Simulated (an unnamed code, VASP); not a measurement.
## One calculation of Ge, two programs

File INCAR:

```
SYSTEM = Ge
PREC     = Accurate       ! precision mode
ENCUT    = 520            ! plane-wave cutoff, eV
EDIFF    = 1E-6           ! SCF threshold, eV
ISMEAR   = 0              ! smearing method
SIGMA    = 0.15           ! smearing width, eV
LREAL    = .False.        ! projectors in reciprocal space
LASPH    = .True.         ! aspherical terms in the spheres
NELM     = 100            ! most SCF steps
ALGO     = Fast           ! electronic algorithm
ISIF     = 2              ! what is computed and relaxed
LWAVE    = .False.        ! write WAVECAR
LCHARG   = .True.         ! write CHGCAR
GGA      = PE             ! functional
LVHAR    = .True.       
NBANDS   = 66             ! bands
KPAR     = 4
```

KPOINTS

```
Automatic mesh
0
Gamma
  10 6 6
  0 0 0
```

POSCAR

```
Ge
1.0
   -4.0584862901      0.0000000000      0.0000000000
    0.0000000000      0.0000000000     -6.6930647500
    0.0000000000     -7.0295044562      0.0000000000
Ge
8
Direct
    0.0581990385      0.9372088633      0.3781444579
    0.5581990385      0.9372088633      0.8781444579
    0.4418009615      0.4372088633      0.1218555421
   -0.0581990385      0.4372088633      0.6218555421
   -0.0581990385      0.5627911367      0.2885222087
    0.4418009615      0.5627911367      0.7885222087
    0.5581990385      0.0627911367      0.2114777913
    0.0581990385      0.0627911367      0.7114777913
```

Input for the unnamed code:

```yaml
crystal:
  lattice:
    - [-4.0584862908, 0.0, 0.0]
    - [0.0, 0.0, -6.6930647484]
    - [0.0, -7.0295044574, 0.0]
  atoms:
    - { symbol: Ge, position: [0.0581990385, 0.9372088633, 0.3781444579] }
    - { symbol: Ge, position: [0.5581990385, 0.9372088633, 0.8781444579] }
    - { symbol: Ge, position: [0.4418009615, 0.4372088633, 0.1218555421] }
    - { symbol: Ge, position: [-0.0581990385, 0.4372088633, 0.6218555421] }
    - { symbol: Ge, position: [-0.0581990385, 0.5627911367, 0.2885222087] }
    - { symbol: Ge, position: [0.4418009615, 0.5627911367, 0.7885222087] }
    - { symbol: Ge, position: [0.5581990385, 0.0627911367, 0.2114777913] }
    - { symbol: Ge, position: [0.0581990385, 0.0627911367, 0.7114777913] }
basis:
  ecutwfc: 420
kpoints:
  mp_grid: { grid: [10, 6, 6] }
hamiltonian:
  xc: pbe
  pseudopotentials: { kind: paw, paw: { folder: soft_1 } }
scf:
  occupations: { method: gaussian, width: 0.15 }
output:
  forces: true
  stress: true
  eigenvalues: true
```

Change from the starting cell: mode 4 frozen in at -0.236 Å and mode 5 at -0.315 Å (largest displacements).

Alike in both runs: task single point; functional PBE; k mesh 10 × 6 × 6; occupations gaussian, width 0.15 eV; no spin polarisation.

```csv
,VASP,unnamed code
version,VASP 6.6.1,unnamed code
potentials or method,"VASP PAW PBE potentials, release 64 (Ge_d)","scalar-relativistic, plane waves, PAW"
plane-wave cutoff (eV),520,420
valence electrons in the cell,112,112
```

VASP gave:

| Item | Value |
| --- | --- |
| gap on the k mesh at the Fermi level (eV) | none |
| pressure (GPa) | -0.8 |
| traceless stress, the component that is largest in VASP (GPa) | -1.67 |
| rms of the force components (eV/Å) | 0.324 |

Task: What did the unnamed code give for the same quantities?

Result: gap on the k mesh at the Fermi level (eV): none; pressure (GPa): -0.8; traceless stress, the component that is largest in VASP (GPa): -1.68; rms of the force components (eV/Å): 0.324.

Atom by atom the forces differ by 0.001 eV/Å (rms over components). A gap of «none» marks a metal or a gap that the smearing closes.

Cost of the runs:

- unnamed code: 54 s of wall time on 4 threads of an Arm Neoverse V1, started by `dft run input.yaml --threads 4 --pin off --max-ram 8192MiB --backend cpu --events-out ev --progress --plain --runs-dir out`.

Each time is that of a single run on a shared host, so it is rough. A run may also have computed things that aren't shown. The unnamed code was a development build.
